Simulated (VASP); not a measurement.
# MnO2 (P4_2/mnm) in VASP: a series of runs, part 2 of 2

VASP 6.6.1.

**3. Single point, revPBE+D3(BJ)+U, collinear spin (9.90 Å³/atom)**

This run uses another cell than the first one, of 9.90 Å³/atom.

File INCAR:

```
  PREC = Accurate
  ENCUT = 700
  EDIFF = 1E-6
  ISMEAR = 0
  SIGMA = 0.05
  LREAL = False
  LASPH = True
  NELM = 200
  ALGO = Normal
  ISIF = 2
  LWAVE = False
  LCHARG = False
  ISPIN = 2
  MAGMOM = 3.13 3.13 -0.13 -0.13 -0.13 -0.13
  LORBIT = 11
  LMAXMIX = 4
  LDAU = True
  LDAUTYPE = 2
  LDAUL = 2 -1
  LDAUU = 3.9 0
  LDAUJ = 0 0
  LDAUPRINT = 1
  GGA = RE
  IVDW = 12
  NBANDS = 40
  GGA_COMPAT = False
```

File KPOINTS:

```
Automatic mesh
0
Gamma
  6 6 8
```

File POSCAR:

```
MnO2
1.0
    4.4770351399      0.0000000000      0.0000000000
    0.0000000000      4.4770351399      0.0000000000
    0.0000000000      0.0000000000      2.9620693858
Mn O
2 4
Direct
    0.0000000000      0.0000000000      0.0000000000
    0.5000000000      0.5000000000      0.5000000000
    0.3061581488      0.3061581488      0.0000000000
    0.1938418512      0.8061581488      0.5000000000
    0.6938418512      0.6938418512      0.0000000000
    0.8061581488      0.1938418512      0.5000000000
```

Potentials or basis: VASP PAW PBE potentials, release 64 (Mn_sv, O).

Started as:

```bash
$ cat potpaw_PBE.64/Mn_sv/POTCAR potpaw_PBE.64/O/POTCAR > POTCAR
$ mpirun -np 1 vasp_std > vasp.out
```

OUTCAR:

```text
PREC = Accurate
   ENCUT = 700
   EDIFF = 1E-6
   ISMEAR = 0
   LREAL = False
   LASPH = True
   NELM = 200
   ISIF = 2
   ISPIN = 2
   LORBIT = 11
   GGA = RE
   IVDW = 12
 IVDW          = 12

 ion  position               nearest neighbor table
   1  0.000  0.000  0.000-   4 1.92   6 1.92   4 1.92   6 1.92   5 1.94   3 1.94
   2  0.500  0.500  0.500-   3 1.92   5 1.92   3 1.92   5 1.92   4 1.94   6 1.94
   3  0.306  0.306  0.000-   2 1.92   2 1.92   1 1.94
   4  0.194  0.806  0.500-   1 1.92   1 1.92   2 1.94
   5  0.694  0.694  0.000-   2 1.92   2 1.92   1 1.94
   6  0.806  0.194  0.500-   1 1.92   1 1.92   2 1.94

  LATTYP: Found a simple tetragonal cell.
 ALAT       =     4.4770351399
 C/A-ratio  =     0.6616140578

  Lattice vectors:

 A1 = (   4.4770351399,   0.0000000000,   0.0000000000)
 A2 = (   0.0000000000,   4.4770351399,   0.0000000000)
 A3 = (   0.0000000000,   0.0000000000,   2.9620693858)

Analysis of symmetry for initial positions (statically):
=====================================================================
 Subroutine PRICEL returns:
 Original cell was already a primitive cell.

 Routine SETGRP: Setting up the symmetry group for a
 simple tetragonal supercell.

 Subroutine GETGRP returns: Found 16 space group operations
 (whereof  8 operations were pure point group operations)
 out of a pool of 16 trial point group operations.

The static configuration has the point symmetry D_2h.
 The point group associated with its full space group is D_4h.

Analysis of symmetry for dynamics (positions and initial velocities):
=====================================================================
 Subroutine PRICEL returns:
 Original cell was already a primitive cell.

 Routine SETGRP: Setting up the symmetry group for a
 simple tetragonal supercell.

 Subroutine GETGRP returns: Found 16 space group operations
 (whereof  8 operations were pure point group operations)
[... 241 lines left out ...]
  free energy    TOTEN  =       -40.70234960 eV

  energy without entropy =      -40.70154035  energy(sigma->0) =      -40.70194498

 E-fermi :   5.6708     XC(G=0): -11.4795

 val. band max:        5.6570343179   @ k =   0.3333   0.1667   0.5000
 cond. band min:       5.6973978319   @ k =   0.0000   0.0000   0.0000
 fundamental gap:      0.0403635139
 Fermi energy:         5.6708205368

 spin component 1

 k-point     1 :       0.0000    0.0000    0.0000
  band No.  band energies     occupation
      1     -76.7011      1.00000
      2     -76.6992      1.00000
      3     -45.3246      1.00000
      4     -45.3190      1.00000
      5     -45.2978      1.00000
      6     -45.2978      1.00000
[... 2009 lines left out ...]
     38      20.3014      0.00000
     39      21.7190      0.00000

 [... further k-points ...]

 [bands above 39 left out]

------------------------ aborting loop because EDIFF is reached ----------------------------------------

 Edisp (eV)   -1.80156

 E8    (eV) :    -1.1460

  FORCE on cell =-STRESS in cart. coord.  units (eV):
  Direction    XX          YY          ZZ          XY          YZ          ZX
  --------------------------------------------------------------------------------------
  -------------------------------------------------------------------------------------
  Total      -2.15430    -2.15430    -2.97402     0.00000     0.00000     0.00000
  in kB     -58.13537   -58.13537   -80.25625     0.00000     0.00000     0.00000
  external pressure =      -65.51 kB  Pullay stress =        0.00 kB

 VOLUME and BASIS-vectors are now :
 -----------------------------------------------------------------------------
  energy-cutoff  :      700.00
  volume of cell :       59.37
      direct lattice vectors                 reciprocal lattice vectors
     4.477035140  0.000000000  0.000000000     0.223362107  0.000000000  0.000000000
     0.000000000  4.477035140  0.000000000     0.000000000  0.223362107  0.000000000
     0.000000000  0.000000000  2.962069386     0.000000000  0.000000000  0.337601815

 POSITION                                       TOTAL-FORCE (eV/Angst)
 -----------------------------------------------------------------------------------
      0.00000      0.00000      0.00000        -0.000000     -0.000000      0.000000
      2.23852      2.23852      1.48103        -0.000000     -0.000000      0.000000
      1.37068      1.37068      0.00000         0.021568      0.021568      0.000000
      0.86784      3.60920      1.48103        -0.021568      0.021568      0.000000
      3.10635      3.10635      0.00000        -0.021568     -0.021568     -0.000000
      3.60920      0.86784      1.48103         0.021568     -0.021568     -0.000000
 -----------------------------------------------------------------------------------
    total drift:                               -0.000000      0.000000     -0.000000

  FREE ENERGIE OF THE ION-ELECTRON SYSTEM (eV)
  ---------------------------------------------------
  free  energy   TOTEN  =       -42.5039110925 eV

  energy  without entropy=      -42.5031018454  energy(sigma->0) =      -42.50350647

 total charge

# of ion       s       p       d       tot
------------------------------------------
    1        2.191   6.100   4.345  12.635
    2        2.191   6.100   4.345  12.635
    3        1.566   3.464   0.000   5.030
    4        1.566   3.464   0.000   5.030
    5        1.566   3.464   0.000   5.030
    6        1.566   3.464   0.000   5.030
--------------------------------------------------
tot         10.646  26.055   8.690  45.390

 magnetization (x)

# of ion       s       p       d       tot
------------------------------------------
    1        0.018   0.014   3.008   3.040
    2        0.018   0.014   3.008   3.040
    3       -0.002  -0.063   0.000  -0.065
    4       -0.002  -0.063   0.000  -0.065
    5       -0.002  -0.063   0.000  -0.065
    6       -0.002  -0.063   0.000  -0.065
--------------------------------------------------
tot          0.029  -0.223   6.015   5.821
```

stdout:

```text
POSCAR found type information on POSCAR MnO
 POSCAR found :  2 types and       6 ions
 scaLAPACK will be used
 -----------------------------------------------------------------------------
|                                                                             |
|                                                                             |
|     You enforced a specific xc type in the INCAR file but a different       |
|     I HOPE YOU KNOW WHAT YOU ARE DOING!                                     |
|                                                                             |
 -----------------------------------------------------------------------------

 LDA part: xc-table for (Slater+PW92), standard interpolation
 POSCAR, INCAR and KPOINTS ok, starting setup
 FFT: planning ... GRIDC
 FFT: planning ... GRID_SOFT
 FFT: planning ... GRID
 WAVECAR not read
 entering main loop
```

It took 6.4 min on 1 thread of Intel Xeon Platinum 8259CL at 2.50GHz (Skylake/Cascade Lake), shared host; peak memory 0.41 GiB.

What came out:

```yaml
Free_energy: -42.5039 eV
Pressure: -6.6 GPa
Largest_force: 0.031 eV/Å
Net_moment: 6.06 μB per cell
Site_moments: Mn +3.04; O -0.07 μB
Valence_electrons_inside_the_program's_atomic_spheres: Mn 12.63; O 5.03
Dispersion_energy_per_atom: -0.300 eV
```

Forces in eV/Å, atoms in the order of the input:
```
Mn   0.000  0.000  0.000
Mn   0.000  0.000  0.000
O    0.022  0.022  0.000
O   -0.022  0.022  0.000
O   -0.022 -0.022  0.000
O    0.022 -0.022  0.000
```

Stress tensor (GPa, compression positive):
```
-5.81  0.00  0.00
 0.00 -5.81  0.00
 0.00  0.00 -8.03
```

Levels at points of the mesh, in eV from the Fermi level:
Spin up:
```tsv
k point	band 28	band 29	band 30	band 31	band 32	band 33
(0.00, 0.00, 0.00)	-0.46	-0.46	-0.42	0.03	2.72	2.72
(0.50, 0.00, 0.00)	-1.49	-0.72	-0.72	2.18	2.18	2.56
(0.50, 0.50, 0.00)	-1.33	-0.20	-0.20	1.18	1.18	2.68
(0.00, 0.00, 0.50)	-1.23	-0.42	-0.42	1.21	1.21	1.61
(0.50, 0.00, 0.50)	-1.12	-0.43	-0.43	0.04	0.04	3.19
(0.50, 0.50, 0.50)	-0.68	-0.51	-0.51	1.64	1.64	1.90
```
Spin down:
| k point | band 22 | band 23 | band 24 | band 25 | band 26 | band 27 |
| --- | --- | --- | --- | --- | --- | --- |
| (0.00, 0.00, 0.00) | -0.47 | -0.47 | 0.19 | 1.95 | 2.09 | 2.29 |
| (0.50, 0.00, 0.00) | -2.30 | -0.64 | -0.64 | 2.51 | 2.51 | 2.83 |
| (0.50, 0.50, 0.00) | -1.82 | -1.40 | -1.40 | 1.90 | 1.90 | 2.30 |
| (0.00, 0.00, 0.50) | -2.19 | -1.67 | -1.67 | 2.81 | 2.81 | 2.96 |
| (0.50, 0.00, 0.50) | -2.05 | -0.98 | -0.98 | 2.05 | 2.05 | 2.74 |
| (0.50, 0.50, 0.50) | -1.07 | -0.88 | -0.88 | 2.66 | 2.66 | 2.94 |

Eigenvalues of the final occupation matrices:
| site | spin | trace | eigenvalues |
| --- | --- | --- | --- |
| site 1 d | 1 | 3.69 | 0.44 0.46 0.92 0.93 0.94 |
| site 1 d | 2 | 0.68 | 0.04 0.08 0.09 0.22 0.25 |
| site 2 d | 1 | 3.69 | 0.44 0.46 0.92 0.93 0.94 |
| site 2 d | 2 | 0.68 | 0.04 0.08 0.09 0.22 0.25 |

Caveat: the cell stands under tension; the PAW data sets were made with another functional, which shifts forces and pressure a little.

**4. Single point, PBE+D3(BJ)+U, collinear spin (9.60 Å³/atom)**

This run uses another cell than the first one, of 9.60 Å³/atom.

File INCAR:

```
SYSTEM = MnO2
ALGO = Normal
EDIFF = 1E-6
ENCUT = 700
GGA = PE
GGA_COMPAT = .False.
ISIF = 2
ISMEAR = 0
ISPIN = 2
IVDW = 12
LASPH = .True.
LCHARG = .False.
LDAU = .True.
LDAUJ = 0 0
LDAUL = 2 -1
LDAUPRINT = 1
LDAUTYPE = 2
LDAUU = 3.9 0
LMAXMIX = 4
LORBIT = 11
LREAL = .False.
LWAVE = .False.
MAGMOM = 3.01 3.01 -0.08 -0.08 -0.08 -0.08
NBANDS = 40
NELM = 200
PREC = Accurate
SIGMA = 0.05
```

File KPOINTS:

```
k-points
0
Gamma
  6 6 8
  0 0 0
```

File POSCAR:

```
MnO2
1.0
    4.4327138399      0.0000000000      0.0000000000
    0.0000000000      4.4327138399      0.0000000000
    0.0000000000      0.0000000000      2.9305703676
Mn O
2 4
Direct
    0.0000000000      0.0000000000      0.0000000000
    0.5000000000      0.5000000000      0.5000000000
    0.3058679518      0.3058679518      0.0000000000
    0.1941320482      0.8058679518      0.5000000000
    0.6941320482      0.6941320482      0.0000000000
    0.8058679518      0.1941320482      0.5000000000
```

Started as:

```bash
$ cat potpaw_PBE.64/Mn_sv/POTCAR potpaw_PBE.64/O/POTCAR > POTCAR
$ mpirun -np 1 vasp_std > vasp.out
```

Run time: 4.4 min. Hardware: 1 thread of Intel Xeon Platinum 8559C (Emerald Rapids), shared host; peak memory 0.41 GiB.

Results (log left out):

* Free energy: -43.7574 eV
* Pressure: -2.5 GPa
* Largest force: 0.015 eV/Å
* Band gap on the k mesh: zero (filled and empty bands overlap)
* Net moment: 6.01 μB per cell
* Site moments: Mn +2.96; O -0.04 μB
* Valence electrons inside the program's atomic spheres: Mn 12.66; O 5.04
* Dispersion energy per atom: -0.156 eV

Forces on the atoms (eV/Å):
```
Mn   0.000  0.000  0.000
Mn   0.000  0.000  0.000
O    0.011  0.011  0.000
O   -0.011  0.011  0.000
O   -0.011 -0.011  0.000
O    0.011 -0.011  0.000
```

Stress tensor (GPa, compression positive):
```
-1.85  0.00  0.00
 0.00 -1.85  0.00
 0.00  0.00 -3.75
```

Levels at points of the mesh, in eV from the Fermi level:
Spin up:
```tsv
k point	band 28	band 29	band 30	band 31	band 32	band 33
(0.00, 0.00, 0.00)	-0.62	-0.62	-0.31	-0.10	2.78	2.78
(0.50, 0.00, 0.00)	-1.61	-0.86	-0.86	2.25	2.25	2.61
(0.50, 0.50, 0.00)	-1.53	-0.28	-0.28	1.29	1.29	2.74
(0.00, 0.00, 0.50)	-1.38	-0.51	-0.51	1.29	1.29	1.70
(0.50, 0.00, 0.50)	-1.31	-0.49	-0.49	0.13	0.13	3.28
(0.50, 0.50, 0.50)	-0.82	-0.65	-0.65	1.72	1.72	1.98
```
Spin down:
| k point | band 20 | band 21 | band 22 | band 23 | band 24 | band 25 | band 26 | band 27 | band 28 | band 29 |
| --- | --- | --- | --- | --- | --- | --- | --- | --- | --- | --- |
| (0.00, 0.00, 0.00) | -3.16 | -1.38 | -0.58 | -0.58 | 0.10 | 1.66 | 1.85 | 2.03 | 2.03 | 2.19 |
| (0.50, 0.00, 0.00) | -3.28 | -2.46 | -2.46 | -0.77 | -0.77 | 2.27 | 2.27 | 2.60 | 2.60 | 3.16 |
| (0.50, 0.50, 0.00) | -2.25 | -2.06 | -2.06 | -1.55 | -1.55 | 1.63 | 1.63 | 2.04 | 2.04 | 3.44 |
| (0.00, 0.00, 0.50) | -3.50 | -2.46 | -2.46 | -1.84 | -1.84 | 2.59 | 2.59 | 2.76 | 2.76 | 3.37 |
| (0.50, 0.00, 0.50) | -3.45 | -2.28 | -2.28 | -1.13 | -1.13 | 1.77 | 1.77 | 2.57 | 2.57 | 2.95 |
| (0.50, 0.50, 0.50) | -3.47 | -1.25 | -1.25 | -1.01 | -1.01 | 2.43 | 2.43 | 2.72 | 2.72 | 2.91 |

Eigenvalues of the final occupation matrices:
```csv
site,spin,trace,eigenvalues
site 1 d,1,3.65,0.43 0.44 0.92 0.93 0.94
site 1 d,2,0.72,0.05 0.09 0.10 0.23 0.26
site 2 d,1,3.65,0.43 0.44 0.92 0.93 0.94
site 2 d,2,0.72,0.05 0.09 0.10 0.23 0.26
```

**5. Overview**

```csv
level,spin,cell,gap on the mesh (eV),pressure (GPa),moment (μB),largest force (eV/Å)
revPBE+D3(BJ)+U,"collinear, ferromagnetic start","a = 4.371, b = 4.371, c = 2.904 Å, 6 atoms, atomic positions A",none,7.6,6.01,0.01
revPBE+D3(BJ)+U,collinear,"a = 4.477, b = 4.477, c = 2.962 Å, 6 atoms, atomic positions B",none,-6.6,6.06,0.03
PBE+D3(BJ)+U,collinear,"a = 4.433, b = 4.433, c = 2.931 Å, 6 atoms, atomic positions C",none,-2.5,6.01,0.02
```

Alike in all rows: task single point; potentials or basis VASP PAW PBE potentials, release 64 (Mn_sv, O); Mn d U = 3.9 eV; k mesh 6 × 6 × 8; cutoff (eV) 700; smearing gaussian 0.05 eV.

Caveats: the PAW data sets were made with another functional, which shifts forces and pressure a little (at least some runs); the cell stands under pressure (at least some runs); the run started ferromagnetic, and an antiferromagnetic order may lie lower in energy (at least some runs); the cell stands under tension (at least some runs).

Total energies depend on the potentials used, so only differences within one code and one set of settings carry meaning.

The gap in the log of VASP goes by the Fermi energy; the results here count the filled bands.